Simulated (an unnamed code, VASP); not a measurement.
## One calculation of Si2W, two programs

```
Si W
1.0
    -1.60565    1.60565    3.90231
     1.60565   -1.60565    3.90231
     1.60565    1.60565   -3.90231
Si W
2 1
Cartesian
  0.0000 0.0000 2.6132
  0.0000 0.0000 5.1914
  0.0000 0.0000 0.0000
```

Alike in both runs: functional r2SCAN; k mesh 18 × 18 × 18; occupations gaussian, width 0.1 eV; no spin polarisation.

The unnamed code relaxed the structure, and its values are those at the end. VASP's run is a single point on that final structure, the one shown.

|  | VASP | unnamed code |
| --- | --- | --- |
| version | VASP 6.6.1 | unnamed code |
| potentials or method | VASP PAW PBE potentials, release 64 (Si, W_sv) | scalar-relativistic, plane waves, PAW |
| plane-wave cutoff (eV) | 520 | 500 |
| valence electrons in the cell | 22 | 22 |

The unnamed code gave:

- gap on the k mesh at the Fermi level (eV): none
- pressure (GPa): 0.0
- rms of the force components (eV/Å): 0.000

Problem. Which values does VASP return?

Solution. gap on the k mesh at the Fermi level (eV): none; pressure (GPa): 0.3; rms of the force components (eV/Å): 0.004.

VASP's potentials were made for PBE, not for r2SCAN. A gap of «none» marks a metal or a gap that the smearing closes.

Spin-orbit coupling is off throughout.

Run times:

- unnamed code: 291 s of wall time on 1 thread of an Arm Neoverse V1, started by `dft run input.yaml --threads 1 --pin off --max-ram 2560MiB --backend cpu --events-out ev --progress --plain --runs-dir out`.

Each run was timed once on a host shared with other jobs, which can slow it. The unnamed code's time covers its whole relaxation, of 6 steps. The unnamed code was a development build.
